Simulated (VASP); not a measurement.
# GaAs (F-43m) in VASP: phonons with r2SCAN

Aim: the phonons of GaAs with r2SCAN.

All numbers are computed with VASP 6.6.1; they aren't measurements. Logs are shortened: lines on timing, memory, paths and dates and some standing lists are left out, and cuts for length are marked.

### 1 The cell of the first run

It takes space group F-43m (No. 216, cubic). Conventional cell: a = 5.666 Å, b = 5.666 Å, c = 5.666 Å, α = 90.00°, β = 90.00°, γ = 90.00°. Ga (site symmetry -43m) has 4 As at 2.45 Å within 3.2 Å. Within 3.2 Å of As (site symmetry -43m) lie 4 Ga at 2.45 Å.

### 2 Phonons, r2SCAN

INCAR reads:

```
SYSTEM = GaAs
  PREC = Accurate
  ENCUT = 550
  EDIFF = 1E-8
  ISMEAR = 0
  SIGMA = 0.01
  LREAL = .False.
  LASPH = .True.
  NELM = 120
  ALGO = Normal
  ISIF = 2
  LWAVE = .False.
  LCHARG = .False.
  METAGGA = R2SCAN
  LMIXTAU = .True.
  IBRION = 6
  NFREE = 2
  POTIM = 0.015
  NSW = 1
  GGA_COMPAT = .False.
```

KPOINTS reads:

```
Automatic mesh
0
Gamma
  8 8 8
  0 0 0
```

POSCAR reads:

```
GaAs
1.0
    0.0000000000      2.8330607998      2.8330607998
    2.8330607998      0.0000000000      2.8330607998
    2.8330607998      2.8330607998      0.0000000000
Ga As
1 1
Direct
    0.0000000000      0.0000000000      0.0000000000
    0.7500000000      0.7500000000      0.7500000000
```

Potentials or basis: VASP PAW PBE potentials, release 64 (Ga_d, As).

On the command line:

```bash
$ cat potpaw_PBE.64/Ga_d/POTCAR potpaw_PBE.64/As/POTCAR > POTCAR
$ mpirun -np 1 vasp_std > vasp.out
```

OUTCAR:

```text
SYSTEM = GaAs
   PREC = Accurate
   ENCUT = 550
   EDIFF = 1E-8
   ISMEAR = 0
   LREAL = .False.
   LASPH = .True.
   NELM = 120
   ISIF = 2
   METAGGA = R2SCAN
   IBRION = 6
   NFREE = 2
   POTIM = 0.015
   NSW = 1

 ion  position               nearest neighbor table
   1  0.000  0.000  0.000-   2 2.45   2 2.45   2 2.45   2 2.45
   2  0.750  0.750  0.750-   1 2.45   1 2.45   1 2.45   1 2.45

  LATTYP: Found a face centered cubic cell.
 ALAT       =     5.6661215996

  Lattice vectors:

 A1 = (   0.0000000000,   2.8330607998,   2.8330607998)
 A2 = (   2.8330607998,   0.0000000000,   2.8330607998)
 A3 = (   2.8330607998,   2.8330607998,   0.0000000000)

Analysis of symmetry for initial positions (statically):
=====================================================================
 Subroutine PRICEL returns:
 Original cell was already a primitive cell.

 Routine SETGRP: Setting up the symmetry group for a
 face centered cubic supercell.

 Subroutine GETGRP returns: Found 24 space group operations
 (whereof 24 operations were pure point group operations)
 out of a pool of 48 trial point group operations.

The static configuration has the point symmetry T_d .

Analysis of symmetry for dynamics (positions and initial velocities):
=====================================================================
 Subroutine PRICEL returns:
 Original cell was already a primitive cell.

 Routine SETGRP: Setting up the symmetry group for a
 face centered cubic supercell.

 Subroutine GETGRP returns: Found 24 space group operations
 (whereof 24 operations were pure point group operations)
 out of a pool of 48 trial point group operations.

The dynamic configuration has the point symmetry T_d .

 Subroutine INISYM returns: Found 24 space group operations
 (whereof 24 operations are pure point group operations),
 and found     1 'primitive' translations

----------------------------------------------------------------------------------------

                                     Primitive cell

  volume of cell :      45.4776

  direct lattice vectors                    reciprocal lattice vectors
     0.000000000  2.833060800  2.833060800    -0.176487564  0.176487564  0.176487564
     2.833060800  0.000000000  2.833060800     0.176487564 -0.176487564  0.176487564
     2.833060800  2.833060800  0.000000000     0.176487564  0.176487564 -0.176487564

  length of vectors
     4.006553006  4.006553006  4.006553006     0.305685428  0.305685428  0.305685428

  position of ions in fractional coordinates (direct lattice)
     0.000000000  0.000000000  0.000000000
     0.750000000  0.750000000  0.750000000

  ion indices of the primitive-cell ions
   primitive index   ion index
                 1           1
                 2           2

----------------------------------------------------------------------------------------

 KPOINTS: Automatic mesh

Automatic generation of k-mesh.
 Grid dimensions read from file:
 generate k-points for:    8    8    8

 Generating k-lattice:

  Cartesian coordinates                     Fractional coordinates (reciprocal lattice)
    -0.022060946  0.022060946  0.022060946     0.125000000  0.000000000  0.000000000
     0.022060946 -0.022060946  0.022060946     0.000000000  0.125000000  0.000000000
     0.022060946  0.022060946 -0.022060946     0.000000000  0.000000000  0.125000000

  Length of vectors
     0.038210679  0.038210679  0.038210679

  Shift w.r.t. Gamma in fractional coordinates (k-lattice)
[... 61 lines left out ...]
   TEBEG  =    0.0;   TEEND  =   0.0 temperature during run
   PSTRESS=    0.0 pullay stress
   NELECT =      18.0000    total number of electrons
   NUPDOWN=      -1.0000    fix difference up-down
   EMIN   =  10.00;   EMAX   =-10.00  energy-range for DOS
   EFERMI =   0.00;   METHOD = LEGACY
   ISMEAR =     0;   SIGMA  =   0.01  broadening in eV -4-tet -1-fermi 0-gaus
   EFERMI_NEDOS =   21; number of points for ismear=-14 and -15
   IALGO  =     38    algorithm
   IMIX   =      4    mixing-type and parameters
     AMIX     =   0.40;   BMIX     =  1.00
     AMIX_MAG =   1.60;   BMIX_MAG =  1.00
  volume/ion in A,a.u.               =      22.74       153.45
  Fermi-wavevector in a.u.,A,eV,Ry     =   1.201987  2.271426 19.657327  1.444773
  Thomas-Fermi vector in A             =   2.337781
   LORBIT       =      0    0 simple, 1 ext, 2 COOP (PROOUT), +10 PAW based schemes
   METAGGA = R2SCAN    functional components
   LHFCALC =     F    Hartree Fock is set to
   AEXX    =    0.0000 exact exchange contribution
   IVDW    =     0    specifies the selected vdW correction
   LEPSILON=     F    determine dielectric tensor
   LRPA    =     F    only Hartree local field effects (RPA)
 finite differences with symmetry
 non-spin polarized calculation
 Gauss-broadening in eV      SIGMA  =   0.01
  energy-cutoff  :      550.00
  volume of cell :       45.48
 maximum number of plane-waves:      1363
   NGX = 15   NGY = 15   NGZ = 15

--------------------------------------- Ionic step        1  -------------------------------------------

 number of electron      18.0000010 magnetization

 Free energy of the ion-electron system (eV)
  ---------------------------------------------------
  ext. energy  EPLUGINS =         0.00000000
  ---------------------------------------------------
  free energy    TOTEN  =       -27.05318999 eV

  energy without entropy =      -27.05318999  energy(sigma->0) =      -27.05318999

------------------------ aborting loop because EDIFF is reached ----------------------------------------

  FORCE on cell =-STRESS in cart. coord.  units (eV):
  Direction    XX          YY          ZZ          XY          YZ          ZX
  --------------------------------------------------------------------------------------
  -------------------------------------------------------------------------------------
  Total        0.0313615      0.0313615      0.0313615      0.0000000      0.0000000     -0.0000000
  in kB        1.1048658      1.1048658      1.1048658      0.0000000      0.0000000     -0.0000000
  external PRESSURE =       1.1048658 kB  Pullay stress =       0.0000000 kB
[... 131 lines left out ...]
--------------------------------------- Ionic step        5  -------------------------------------------

 number of electron      18.0000010 magnetization

 Free energy of the ion-electron system (eV)
  ---------------------------------------------------
  ext. energy  EPLUGINS =         0.00000000
  ---------------------------------------------------
  free energy    TOTEN  =       -27.05212844 eV

  energy without entropy =      -27.05212844  energy(sigma->0) =      -27.05212844

 E-fermi :   3.7709     XC(G=0): -10.2238

 val. band max:        3.6643309331   @ k =   0.0000   0.0000   0.0000
 cond. band min:       4.5605009540   @ k =   0.0000   0.0000   0.0000
 fundamental gap:      0.8961700210
 Fermi energy:         3.7709120308

 k-point     1 :       0.0000    0.0000    0.0000
  band No.  band energies     occupation
      1     -11.6097      2.00000
      2     -11.6083      2.00000
      3     -11.6064      2.00000
      4     -11.5200      2.00000
      5     -11.5200      2.00000
      6      -9.5444      2.00000
      7       3.5697      2.00000
      8       3.6181      2.00000
      9       3.6643      2.00000
     10       4.5605      0.00000
     11       7.6250      0.00000
     12       7.6557      0.00000
     13       7.6886      0.00000
[... 354 lines left out ...]
  band No.  band energies     occupation
      1     -11.7033      2.00000
      2     -11.5815      2.00000
      3     -11.5743      2.00000
      4     -11.5244      2.00000
      5     -11.5163      2.00000
      6      -7.3678      2.00000
      7      -2.9714      2.00000
      8       0.3469      2.00000
      9       1.6162      2.00000
     10       6.9727      0.00000
     11       8.1220      0.00000
     12      10.3969      0.00000
     13      11.8055      0.00000

 [... further k-points ...]

------------------------ aborting loop because EDIFF is reached ----------------------------------------

  FORCE on cell =-STRESS in cart. coord.  units (eV):
  Direction    XX          YY          ZZ          XY          YZ          ZX
  --------------------------------------------------------------------------------------
  -------------------------------------------------------------------------------------
  Total        0.0321483      0.0344246      0.0344246      0.0000000     -0.1053948      0.0000000
  in kB        1.1325846      1.2127782      1.2127782      0.0000000     -3.7130622      0.0000000
  external PRESSURE =       1.1860470 kB  Pullay stress =       0.0000000 kB
[... 17 lines left out ...]
  FREE ENERGIE OF THE ION-ELECTRON SYSTEM (eV)
  ---------------------------------------------------
  free  energy   TOTEN  =       -27.0521284375 eV

  energy  without entropy=      -27.0521284375  energy(sigma->0) =      -27.05212844

 INTERNAL STRAIN TENSORS FROM DISPLACED ATOMS
 ============================================

 INTERNAL STRAIN TENSOR FOR ION    1 for displacements in x,y,z  (eV/Angst):
          X           Y           Z          XY          YZ          ZX
  --------------------------------------------------------------------------------
  x     0.00000     0.00000     0.00000     0.00000    -6.95887     0.00000
  y     0.00000     0.00000     0.00000     0.00000     0.00000    -6.95887
  z     0.00000     0.00000     0.00000    -6.95887     0.00000     0.00000

 INTERNAL STRAIN TENSOR FOR ION    2 for displacements in x,y,z  (eV/Angst):
          X           Y           Z          XY          YZ          ZX
  --------------------------------------------------------------------------------
  x     0.00000     0.00000     0.00000     0.00000     7.02645     0.00000
  y    -0.00000     0.00000    -0.00000     0.00000     0.00000     7.02645
  z     0.00000     0.00000     0.00000     7.02645     0.00000     0.00000

 Eigenvectors and eigenvalues of the dynamical matrix
 ----------------------------------------------------

   1 f  =    7.960475 THz    50.017141 2PiTHz  265.532874 cm-1    32.921866 meV
             X         Y         Z           dx          dy          dz
      0.000000  0.000000  0.000000     0.000000    0.716135   -0.000000
      4.249591  4.249591  4.249591    -0.000000   -0.697962    0.000000
[... 21 lines left out ...]
   6 f/i=    0.040796 THz     0.256326 2PiTHz    1.360793 cm-1     0.168717 meV
             X         Y         Z           dx          dy          dz
      0.000000  0.000000  0.000000    -0.275963    0.278312   -0.577527
      4.249591  4.249591  4.249591    -0.283148    0.285558   -0.592565

 ELASTIC MODULI CONTR FROM IONIC RELAXATION (kBar)
 Direction    XX          YY          ZZ          XY          YZ          ZX
 --------------------------------------------------------------------------------
 XX          -0.0000     -0.0000     -0.0000     -0.0000     -0.0000      0.0000
 YY          -0.0000     -0.0000     -0.0000     -0.0000     -0.0000     -0.0000
 ZZ          -0.0000     -0.0000     -0.0000     -0.0000     -0.0000      0.0000
 XY          -0.0000     -0.0000     -0.0000   -183.9032      0.0000      0.0000
 YZ          -0.0000     -0.0000     -0.0000      0.0000   -183.9032      0.0000
 ZX           0.0000     -0.0000      0.0000      0.0000      0.0000   -183.9032
 --------------------------------------------------------------------------------
```

It took 8.4 min on 1 thread of Intel Xeon Platinum 8375C at 2.90GHz (Ice Lake), shared host; peak memory 0.27 GiB.

Results:

```
Highest phonon frequency at Γ, LO-TO splitting left out : 266 cm⁻¹
```

Phonon frequencies in cm⁻¹ (negative: imaginary):
```
              q point           frequencies
(0.000, 0.000, 0.000)  -1 -1 -1 266 266 266
```

Caveat: the PAW data sets were made with another functional, which shifts forces and pressure a little.
